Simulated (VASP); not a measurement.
Here is a VASP 6.6.1 calculation.

Contents of INCAR:

```
SYSTEM = TiH
  ALGO = Normal
  EDIFF = 1E-6
  ENCUT = 500
  GGA = PS
  GGA_COMPAT = .False.
  ISIF = 2
  ISMEAR = 1
  LASPH = .True.
  LCHARG = .True.
  LELF = .True.
  LREAL = .False.
  LVHAR = .True.
  LWAVE = .False.
  NBANDS = 21
  NELM = 120
  PREC = Accurate
  SIGMA = 0.1
```

Contents of KPOINTS:

```
k-points
0
Gamma
  5 5 4
  0 0 0
```

The input POSCAR:

```
TiH
1.0
    2.9474900000      0.0000000000      0.0000000000
    0.0000000000      2.9474900000      0.0000000000
    0.0000000000      0.0000000000      4.5681400000
Ti H
2 2
Direct
    0.5308100000      0.0181700000      0.4791945374
    0.9962100000      0.5131300000      0.0159000000
    0.0089300000      0.9767900000      0.2512800000
    0.0058400000      0.9969000000      0.7335500000
```

Potentials or basis: VASP PAW PBE potentials, release 64 (Ti_sv, H).

The run is started by

```console
$ cat potpaw_PBE.64/Ti_sv/POTCAR potpaw_PBE.64/H/POTCAR > POTCAR
$ mpirun -np 1 vasp_std > vasp.out
```

(1) Predict the largest force.

(2) Predict the pressure.

Results:

(1) 1.463 eV/Å.

(2) -1.7 GPa.

Caveat: the k points lie up to 0.43 Å⁻¹ apart; the PAW data sets were made with another functional, which shifts forces and pressure a little.

Cost: the PBEsol single point behind this (4 atoms in its input) took 51 s of wall time on one MPI rank of Intel Xeon 8259CL. The host was shared, so the time is rough.
